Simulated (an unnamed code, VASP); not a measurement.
**One calculation of Al, two programs**

The input INCAR:

```
SYSTEM = Al
  ALGO = Normal
  EDIFF = 1E-7
  EDIFFG = -0.005
  ENCUT = 500
  GGA = PE
  GGA_COMPAT = .FALSE.
  IBRION = 2
  ISIF = 3
  ISMEAR = -1
  LASPH = .TRUE.
  LCHARG = .FALSE.
  LREAL = .FALSE.
  LWAVE = .FALSE.
  NELM = 120
  NELMIN = 4
  NSW = 100
  PREC = Accurate
  SIGMA = 0.05
```

The input KPOINTS:

```
k-points
0
G
  17 17 17
  0 0 0
```

POSCAR

```
Al
1.0
    0.0000000000      1.8704843161      1.8704843161
    1.8704843161      0.0000000000      1.8704843161
    1.8704843161      1.8704843161      0.0000000000
Al
1
Direct
    0.0000000000      0.0000000000      0.0000000000
```

Input for the unnamed code:

```yaml
crystal:
  lattice:
    - [0.0, 1.8704843161, 1.8704843161]
    - [1.8704843161, 0.0, 1.8704843161]
    - [1.8704843161, 1.8704843161, 0.0]
  atoms:
    - { symbol: Al, position: [0.0, 0.0, 0.0] }
kpoints:
  mp_grid: { grid: [17, 17, 17] }
scf:
  occupations: { method: fermi_dirac, width: 0.05 }
hamiltonian:
  xc: pbe
  pseudopotentials: { kind: paw, paw: { folder: soft_1 } }
output:
  forces: true
  stress: true
  write_density: true
  write_potential: true
  elf: true
  volumetric_format: npy
relax:
  f_tol: 0.005
  max_steps: 80
  cell: {}
```

Alike in both runs: task relaxation of cell and atoms; functional PBE; k mesh 17 × 17 × 17; occupations fermi-dirac, width 0.05 eV; no spin polarisation.

|  | VASP | unnamed code |
| --- | --- | --- |
| version | VASP 6.6.1 | unnamed code |
| potentials or method | VASP PAW PBE potentials, release 64 (Al) | PAW with the unnamed code's earlier generated frozen-core files (soft_1), scalar-relativistic |
| plane-wave cutoff (eV) | 500 | 420 |
| valence electrons in the cell | 3 | 3 |

VASP gave:

| Quantity | Value |
| --- | --- |
| relaxed volume (Å³/atom) | 16.47 |
| relaxed cell length with the largest relative difference (Å) | 2.856 |

Problem. Estimate the unnamed code's values.

Solution. Relaxed volume (Å³/atom): 16.48; relaxed cell length with the largest relative difference (Å): 2.856.

Noted on VASP's run: the volume moved by over 15 %.

Run times:

|  | unnamed code | VASP |
| --- | --- | --- |
| wall time | 7.9 s | not given |
| run on | 1 thread | 1 core |
| processor | Arm Neoverse V1 | AMD EPYC 7R13 (Zen 3) |
| launch command | `dft run input.yaml --threads 1 --pin off --max-ram 2048MiB --backend cpu --events-out ev --progress --plain --runs-dir out` | `mpirun -np 1 vasp_std > vasp.out` |

Each time is that of a single run on a host shared with other jobs, which can slow it. The unnamed code's time covers its whole relaxation, of 8 steps. The unnamed code was a development build.
